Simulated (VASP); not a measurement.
# Fe (Im-3m) in VASP: further runs, part 2 of 2

VASP 6.6.1.

## (3) Relaxation of cell and atoms, PBEsol, collinear spin, ferromagnetic start, target pressure 7.5 GPa, at which the enthalpy is minimised

The input, INCAR:

```
PREC = Accurate
ENCUT = 600
EDIFF = 1E-7
ISMEAR = 0
SIGMA = 0.1
LREAL = False
LASPH = True
NELM = 200
ALGO = Normal
ISIF = 3
LWAVE = False
LCHARG = False
ISPIN = 2
MAGMOM = 2.24
LORBIT = 11
LMAXMIX = 4
GGA = PS
IBRION = 2
NSW = 70
EDIFFG = -0.004
PSTRESS = 75.0
GGA_COMPAT = False
NELMIN = 4
```

The input, KPOINTS:

```
Automatic mesh
0
Gamma
  22 22 22
```

The input, POSCAR:

```
Fe
1.0
   -1.3706695938      1.3706695938      1.3706695938
    1.3706695938     -1.3706695938      1.3706695938
    1.3706695938      1.3706695938     -1.3706695938
Fe
1
Direct
    0.0000000000      0.0000000000      0.0000000000
```

Potentials or basis: VASP PAW PBE potentials, release 64 (Fe).

Command:

```console
> cat potpaw_PBE.64/Fe/POTCAR > POTCAR
> mpirun -np 1 vasp_std > vasp.out
```

Run time: 2.7 min. Hardware: 1 thread of Oxide Virtual Turin-like, shared host; peak memory 0.16 GiB.

Results (log left out):

| Property | Result |
| --- | --- |
| Free energy | -8.9124 eV |
| Relaxed volume | 10.51 Å³/atom |
| Relaxed cell | a = 2.390 Å, b = 2.390 Å, c = 2.390 Å, α = 109.47°, β = 109.47°, γ = 109.47° |
| Space group after relaxing (to 0.1 Å) | Im-3m (No. 229) |
| Energy change on relaxing (the run minimises the enthalpy) | -12.7 meV/atom |
| Ionic steps | 3 |
| Pressure after relaxing | 7.5 GPa |
| Net moment | 2.08 μB per cell |
| Site moments | Fe +2.06 μB |
| Valence electrons inside the program's atomic spheres | Fe 7.45 |

Step by step:
| step | energy change (eV) | largest force (eV/Å) | pressure (GPa) | volume (Å³) |
| --- | --- | --- | --- | --- |
| 1 | 0.0000 | 0.0000 | 12.35 | 10.30 |
| 2 | -0.0201 | 0.0000 | 1.50 | 10.77 |
| 3 | -0.0127 | 0.0000 | 7.50 | 10.51 |

Final structure:
```xyz
1
Lattice="-1.3798 1.3798 1.3798 1.3798 -1.3798 1.3798 1.3798 1.3798 -1.3798" Properties=species:S:1:pos:R:3 pbc="T T T"
Fe    0.0000    0.0000    0.0000
```

Levels at points of the mesh, in eV from the Fermi level:
Spin up:
| k point | band 1 | band 2 | band 3 | band 4 | band 5 | band 6 | band 7 | band 8 | band 9 |
| --- | --- | --- | --- | --- | --- | --- | --- | --- | --- |
| (0.00, 0.00, 0.00) | -9.04 | -2.51 | -2.51 | -2.51 | -1.08 | -1.08 | 25.64 | 25.64 | 25.64 |
| (0.50, 0.00, 0.00) | -5.44 | -3.75 | -1.02 | -0.86 | 0.37 | 0.54 | 8.01 | 18.90 | 21.35 |
| (0.50, 0.50, 0.50) | -5.38 | -5.38 | 0.23 | 0.23 | 0.23 | 10.36 | 10.36 | 10.36 | 16.41 |
Spin down:
| k point | band 1 | band 2 | band 3 | band 4 | band 5 | band 6 | band 7 |
| --- | --- | --- | --- | --- | --- | --- | --- |
| (0.00, 0.00, 0.00) | -8.76 | -0.70 | -0.70 | -0.70 | 1.47 | 1.47 | 25.59 |
| (0.50, 0.00, 0.00) | -4.20 | -2.12 | 0.61 | 1.35 | 1.76 | 2.65 | 9.37 |
| (0.50, 0.50, 0.50) | -3.68 | -3.68 | 2.31 | 2.31 | 2.31 | 10.74 | 10.74 |

Caveat: the cell is relaxed towards a set pressure, so the run minimises the enthalpy, not the energy; the PAW data sets were made with another functional, which shifts forces and pressure a little.

## (4) Relaxation of cell and atoms, PBEsol, collinear spin, ferromagnetic start, target pressure 18.75 GPa, at which the enthalpy is minimised

The input, INCAR:

```
ALGO = Normal ; EDIFF = 1E-7
EDIFFG = -0.004 ; ENCUT = 600
GGA = PS ; GGA_COMPAT = False
IBRION = 2 ; ISIF = 3
ISMEAR = 0 ; ISPIN = 2
LASPH = True ; LCHARG = False
LMAXMIX = 4 ; LORBIT = 11
LREAL = False ; LWAVE = False
MAGMOM = 2.24 ; NELM = 200
NELMIN = 4 ; NSW = 70
PREC = Accurate ; PSTRESS = 187.5
SIGMA = 0.1
```

The input, KPOINTS:

```
k-points
0
Gamma
  22 22 22
```

POSCAR is that of step 3.

Potentials or basis: VASP PAW PBE potentials, release 64 (Fe).

Command:

```console
> cat potpaw_PBE.64/Fe/POTCAR > POTCAR
> mpirun -np 1 vasp_std > vasp.out
```

OUTCAR:

```text
EDIFF = 1E-7
   EDIFFG = -0.004
   ENCUT = 600
   GGA = PS
   IBRION = 2
   ISIF = 3
   ISMEAR = 0
   ISPIN = 2
   LASPH = True
   LORBIT = 11
   LREAL = False
   NELM = 200
   NELMIN = 4
   NSW = 70
   PREC = Accurate
   PSTRESS = 187.5

 ion  position               nearest neighbor table
   1  0.000  0.000  0.000-

  LATTYP: Found a body centered cubic cell.
 ALAT       =     2.7413391876

  Lattice vectors:

 A1 = (  -1.3706695938,   1.3706695938,   1.3706695938)
 A2 = (   1.3706695938,  -1.3706695938,   1.3706695938)
 A3 = (   1.3706695938,   1.3706695938,  -1.3706695938)

Analysis of symmetry for initial positions (statically):
=====================================================================
 Subroutine PRICEL returns:
 Original cell was already a primitive cell.

 Routine SETGRP: Setting up the symmetry group for a
 body centered cubic supercell.

 Subroutine GETGRP returns: Found 48 space group operations
[... 302 lines left out ...]
 cond. band min:       7.0678188101   @ k =   0.2273   0.0909   0.0455
 fundamental gap:      0.0054114125
 Fermi energy:         7.0654877254

 spin component 1

 k-point     1 :       0.0000    0.0000    0.0000
  band No.  band energies     occupation
      1      -2.2579      1.00000
      2       4.4574      1.00000
      3       4.4574      1.00000
      4       4.4574      1.00000
      5       5.9819      1.00000
      6       5.9819      1.00000
      7      33.1134      0.00000
      8      33.1134      0.00000
      9      33.1134      0.00000
[... 265 lines left out ...]
 k-point    24 :       0.1364    0.0909    0.0000
  band No.  band energies     occupation
      1      -0.5901      1.00000
      2       4.0531      1.00000
      3       4.1714      1.00000
      4       5.5116      1.00000
      5       5.6564      1.00000
      6       6.0911      1.00000
      7      27.3410      0.00000
      8      29.1544      0.00000
      9      33.5889      0.00000

 [... further k-points ...]

 spin component 2

 k-point     1 :       0.0000    0.0000    0.0000
  band No.  band energies     occupation
      1      -1.9797      1.00000
      2       6.1526      1.00000
      3       6.1527      1.00000
      4       6.1527      1.00000
      5       8.4424      0.00000
      6       8.4425      0.00000
      7      33.0756      0.00000
      8      33.0756      0.00000
      9      33.0756      0.00000
[... 308 lines left out ...]
  energy  without entropy=       -8.8713264330  energy(sigma->0) =       -8.87407692

  enthalpy is  TOTEN    =        -7.6990872136 eV   P V=        1.1777401890

 reached required accuracy - stopping structural energy minimisation

 total charge

# of ion       s       p       d       tot
------------------------------------------
    1        0.546   0.663   6.349   7.558

 magnetization (x)

# of ion       s       p       d       tot
------------------------------------------
    1       -0.012  -0.049   2.004   1.944
```

OSZICAR:

```text
N       E                     dE             d eps       ncg     rms          rms(c)
DAV:   1     0.172886139688E+02    0.17289E+02   -0.45410E+03 12152   0.124E+03
[... 36 lines left out ...]
   3 F= -.76990862E+01 E0= -.76963293E+01  d E =-.487744E-02  mag=     1.9736
       N       E                     dE             d eps       ncg     rms          rms(c)
DAV:   1    -0.887684192473E+01    0.52364E-03   -0.35328E-04 12285   0.346E-01    0.379E-02
DAV:   2    -0.887682844124E+01    0.13483E-04   -0.12920E-04 12453   0.179E-01    0.286E-02
DAV:   3    -0.887682753491E+01    0.90633E-06   -0.52198E-06 12622   0.387E-02    0.126E-02
DAV:   4    -0.887682743001E+01    0.10490E-06   -0.68832E-08  6453   0.432E-03    0.260E-03
DAV:   5    -0.887682740260E+01    0.27408E-07   -0.18200E-07  9290   0.430E-03
   4 F= -.76990872E+01 E0= -.76963367E+01  d E =-.487841E-02  mag=     1.9726
```

Wall time 2.9 min (1 thread of Oxide Virtual Turin-like, shared host); peak memory 0.16 GiB.

Results:

* Free energy: -8.8768 eV
* Relaxed volume: 10.06 Å³/atom
* Relaxed cell: a = 2.356 Å, b = 2.356 Å, c = 2.356 Å, α = 109.47°, β = 109.47°, γ = 109.47°
* Space group after relaxing (to 0.1 Å): Im-3m (No. 229)
* Energy change on relaxing (the run minimises the enthalpy): +22.8 meV/atom
* Ionic steps: 4
* Pressure after relaxing: 18.8 GPa
* Band gap on the k mesh: zero (filled and empty bands overlap)
* Net moment: 1.97 μB per cell
* Site moments: Fe +1.94 μB
* Valence electrons inside the program's atomic spheres: Fe 7.56

The path:
```csv
step,energy change (eV),largest force (eV/Å),pressure (GPa),volume (Å³)
1,0.0000,0.0000,12.35,10.30
2,0.0793,0.0000,31.23,9.70
3,0.0223,0.0000,18.67,10.07
4,0.0228,0.0000,18.79,10.06
```

Final structure:
```yaml
crystal:
  lattice:
    - [-1.36009, 1.36009, 1.36009]
    - [1.36009, -1.36009, 1.36009]
    - [1.36009, 1.36009, -1.36009]
  atoms:
    - { symbol: Fe, position: [0.00000, 0.00000, 0.00000] }
```

Levels at points of the mesh, in eV from the Fermi level:
Spin up:
```csv
k point,band 2,band 3,band 4,band 5,band 6,band 7,band 8,band 9
"(0.00, 0.00, 0.00)",-2.61,-2.61,-2.61,-1.08,-1.08,26.05,26.05,26.05
"(0.50, 0.00, 0.00)",-3.93,-1.01,-0.84,0.35,0.65,8.44,19.25,22.07
"(0.50, 0.50, 0.50)",-5.68,0.32,0.32,0.32,10.68,10.68,10.68,16.88
```
Spin down:
| k point | band 1 | band 2 | band 3 | band 4 | band 5 | band 6 |
| --- | --- | --- | --- | --- | --- | --- |
| (0.00, 0.00, 0.00) | -9.05 | -0.91 | -0.91 | -0.91 | 1.38 | 1.38 |
| (0.50, 0.00, 0.00) | -4.53 | -2.41 | 0.60 | 1.26 | 1.69 | 2.63 |
| (0.50, 0.50, 0.50) | -4.06 | -4.06 | 2.27 | 2.27 | 2.27 | 11.04 |

Caveat: the cell is relaxed towards a set pressure, so the run minimises the enthalpy, not the energy; the PAW data sets were made with another functional, which shifts forces and pressure a little.

## (5) Summary

| cell | gap on the mesh (eV) | pressure (GPa) | moment (μB) |
| --- | --- | --- | --- |
| relaxed to 12.5 GPa | none | 12.5 | 2.03 |
| relaxed to 7.5 GPa | none | 7.5 | 2.08 |
| relaxed to 18.75 GPa | none | 18.8 | 1.97 |

Alike in all rows: task relaxation of cell and atoms; level PBEsol; potentials or basis VASP PAW PBE potentials, release 64 (Fe); spin collinear, ferromagnetic start; k mesh 22 × 22 × 22; cutoff (eV) 600; smearing gaussian 0.1 eV.

Caveats: the cell is relaxed towards a set pressure, so the run minimises the enthalpy, not the energy; the PAW data sets were made with another functional, which shifts forces and pressure a little.

Absolute energies hang on the potentials; compare differences alone.
